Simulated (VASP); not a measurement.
# WS2: single point with LDA

Crystal: WS2.

```
CELL_PARAMETERS angstrom
3.12708 0.00000 0.00000
-1.56354 2.70813 0.00000
0.00000 0.00000 12.16476
ATOMIC_POSITIONS crystal
W 0.33333 0.66667 0.25000
W 0.66667 0.33333 0.75000
S 0.33333 0.66667 0.62159
S 0.66667 0.33333 0.12159
S 0.33333 0.66667 0.87841
S 0.66667 0.33333 0.37841
```

- Program: VASP 6.6.1
- Task: single point
- Functional: LDA
- Potentials or basis: VASP PAW LDA potentials, release 64 (W_sv, S)
- Cutoff: 500 eV
- k mesh: 10 × 10 × 3
- Occupations: gaussian, width 0.01 eV
- Spin: no spin polarisation
- Dipole correction: no
- Further INCAR settings: ALGO = Normal; EDIFF = 1e-06; NBANDS = 35

The pressure is 0.4 GPa. The largest force is 0.046 eV/Å and the band gap on the k mesh is 0.92 eV (least direct gap 2.22 eV).

Forces on the atoms (eV/Å):
```
W    0.000  0.000  0.000
W    0.000  0.000  0.000
S    0.000  0.000 -0.046
S    0.000  0.000 -0.046
S    0.000  0.000  0.046
S    0.000  0.000  0.046
```

Levels at points of the mesh, in eV from the valence-band top:
| k point | band 23 | band 24 | band 25 | band 26 | band 27 | band 28 | band 29 | band 30 |
| --- | --- | --- | --- | --- | --- | --- | --- | --- |
| (0.00, 0.00, 0.00) | -2.24 | -1.45 | -1.40 | 0.00 | 2.32 | 2.32 | 2.33 | 2.33 |
| (0.50, 0.00, 0.00) | -1.97 | -1.78 | -1.73 | -1.59 | 2.33 | 2.38 | 2.56 | 2.94 |

Wall time 73 s on 1 thread of Intel(R) Xeon(R) Processor (Emerald Rapids), with other jobs on the host, peak memory 0.22 GiB.

Caveat: spin-orbit coupling is left out, which moves the levels of the heavy elements. A k mesh can miss the band edges.
